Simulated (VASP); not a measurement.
A run of VASP 6.6.1:

Contents of INCAR:

```
SYSTEM = LaH2
PREC = Accurate
ENCUT = 500
EDIFF = 1E-7
ISMEAR = -1
SIGMA = 0.02
LREAL = .FALSE.
LASPH = .TRUE.
NELM = 200
ALGO = Normal
ISIF = 3
LWAVE = .FALSE.
LCHARG = .FALSE.
LDIPOL = .TRUE.
IDIPOL = 3
DIPOL = 0.5 0.5 0.368
GGA = PS
IBRION = 2
NSW = 32
EDIFFG = -0.01
GGA_COMPAT = .FALSE.
NELMIN = 4
LMAXMIX = 6
NELMDL = -8
```

File KPOINTS:

```
Automatic mesh
0
G
  12 12 1
  0 0 0
```

POSCAR

```
LaH2
1.0
    3.6334235336      0.0000000000      0.0000000000
   -1.8167117668      3.1466370828      0.0000000000
    0.0000000000      0.0000000000     29.8927999968
La H
1 2
Direct
    0.0000000000      0.0000000000      0.3679815876
    0.3333333333      0.6666666667      0.4051787505
    0.3333333333      0.6666666667      0.3307844246
```

Potentials or basis: VASP PAW PBE potentials, release 64 (La, H).

Run with:

```sh
$ cat potpaw_PBE.64/La/POTCAR potpaw_PBE.64/H/POTCAR > POTCAR
$ mpirun -np 1 vasp_std > vasp.out
```

Hardware: 1 thread of Intel Xeon 8481C (shared host).

Task: How long does it take, and how much memory?

Result: Wall time 5.4 min on 1 thread of Intel Xeon 8481C, with other jobs on the host, peak memory 0.49 GiB. Counts: scf iterations 41, k points 19, ion steps 2.
